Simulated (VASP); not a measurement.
Zn5Cd3Se8, 64 atoms in the cell. The typed cell holds 64 atoms: a = 11.596 Å, b = 11.596 Å, c = 11.596 Å, α = 90.00°, β = 90.00°, γ = 90.00°. 

| Quantity | Value |
| --- | --- |
| Program | VASP 6.6.1 |
| Task | single point |
| Functional | PBEsol |
| Potentials or basis | VASP PAW PBE potentials, release 64 (Cd, Zn, Se) |
| Cutoff | 500 eV |
| k mesh | 1 × 1 × 1, shifted |
| Occupations | fermi-dirac, width 0.05 eV |
| Spin | no spin polarisation |
| Dipole correction | no |
| Further INCAR settings | LREAL = Auto; ALGO = Normal; EDIFF = 1e-06; NBANDS = 326; ISYM = -1 |

Potentials or basis: VASP PAW PBE potentials, release 64 (Cd, Zn, Se).

The run is started by

```console
$ cat potpaw_PBE.64/Cd/POTCAR potpaw_PBE.64/Zn/POTCAR potpaw_PBE.64/Se/POTCAR > POTCAR
$ mpirun -np 1 vasp_std > vasp.out
```

Hardware: 1 thread of Intel(R) Xeon(R) 6975P-C (Granite Rapids) (shared host).

Task: Estimate the wall time of this run.

Result: It took 15 min on 1 thread of Intel(R) Xeon(R) 6975P-C (Granite Rapids) (shared host), peak memory 1.5 GiB. Counts: scf iterations 17, k points 1.
